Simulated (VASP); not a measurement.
Set up this calculation in VASP 6.6.1, as the native input.

| Quantity | Value |
| --- | --- |
| Task | single point |
| Functional | PBE |
| Potentials or basis | VASP PAW PBE potentials, release 64 (Cd, Te) |
| Cutoff | 500 eV |
| k mesh | 4 × 4 × 4 |
| Occupations | gaussian, width 0.2 eV |
| Spin | no spin polarisation |
| Dipole correction | no |
| Further INCAR settings | ALGO = Normal; EDIFF = 1e-06; NBANDS = 32 |

The structure of Cd3Te2 lies in POSCAR:

```
Cd3Te2
1.0
   -2.9875745892      2.9875745892      4.5197747819
    2.9875745892     -2.9875745892      4.5197747819
    2.9875745892      2.9875745892     -4.5197747819
Cd Te
3 2
Direct
    0.7500000000      0.2500000000      0.5000000000
    0.2500000000      0.7500000000      0.5000000000
    0.5000000000      0.5000000000      0.0000000000
    0.1788563391      0.1788563391      0.0000000000
    0.8211436609      0.8211436609      0.0000000000
```

The cell was generated, and may not be a known phase.

The input as run:

INCAR

```
SYSTEM = Cd3Te2
PREC = Accurate
ENCUT = 500
EDIFF = 1E-6
ISMEAR = 0
SIGMA = 0.2
LREAL = .FALSE.
LASPH = .TRUE.
NELM = 120
ALGO = Normal
ISIF = 2
LWAVE = .FALSE.
LCHARG = .TRUE.
GGA = PE
LELF = .TRUE.
LVHAR = .TRUE.
NBANDS = 32
GGA_COMPAT = .FALSE.
```

KPOINTS

```
Automatic mesh
0
G
  4 4 4
  0 0 0
```

Potentials or basis: VASP PAW PBE potentials, release 64 (Cd, Te).

The run is started by

```sh
$ cat potpaw_PBE.64/Cd/POTCAR potpaw_PBE.64/Te/POTCAR > POTCAR
$ mpirun -np 1 vasp_std > vasp.out
```

Results of the run:

```yaml
Pressure: 0.1 GPa
Largest_force: 0.050 eV/Å
Band_gap_on_the_k_mesh: zero (bands 24 and 25 overlap by 2.59 eV)
```

Caveat: spin-orbit coupling is left out, which moves the levels of the heavy elements.

Run time: 110 s on 1 thread of Intel(R) Xeon(R) Processor (Emerald Rapids) (shared host), peak memory 0.33 GiB.
